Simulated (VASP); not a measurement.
AgBr, 2 atoms in the cell. The structure is cubic, space group Fm-3m (No. 225). Conventional cell: a = 5.841 Å, b = 5.841 Å, c = 5.841 Å, α = 90.00°, β = 90.00°, γ = 90.00°. Ag (site symmetry m-3m) has 6 Br at 2.92 Å within 3.8 Å. Within 3.8 Å of Br (site symmetry m-3m) lie 6 Ag at 2.92 Å. 

- Program: VASP 6.6.1
- Task: single point
- Functional: PBE
- Potentials or basis: VASP PAW PBE potentials, release 64 (Ag, Br)
- Cutoff: 500 eV
- k mesh: 8 × 8 × 8
- Occupations: gaussian, width 0.02 eV
- Spin: no spin polarisation
- Dipole correction: no
- Further INCAR settings: ALGO = Normal; EDIFF = 1e-06; NBANDS = 16

Potentials or basis: VASP PAW PBE potentials, release 64 (Ag, Br).

Launch:

```console
$ cat potpaw_PBE.64/Ag/POTCAR potpaw_PBE.64/Br/POTCAR > POTCAR
$ mpirun -np 1 vasp_std > vasp.out
```

Hardware: 1 thread of Intel Xeon 8259CL, with other jobs on the host.

Question: How long does it take, and how much memory?

Answer: Run time: 46 s on 1 thread of Intel Xeon 8259CL, on a shared host, peak memory 0.15 GiB. Counts: scf iterations 12, k points 29.
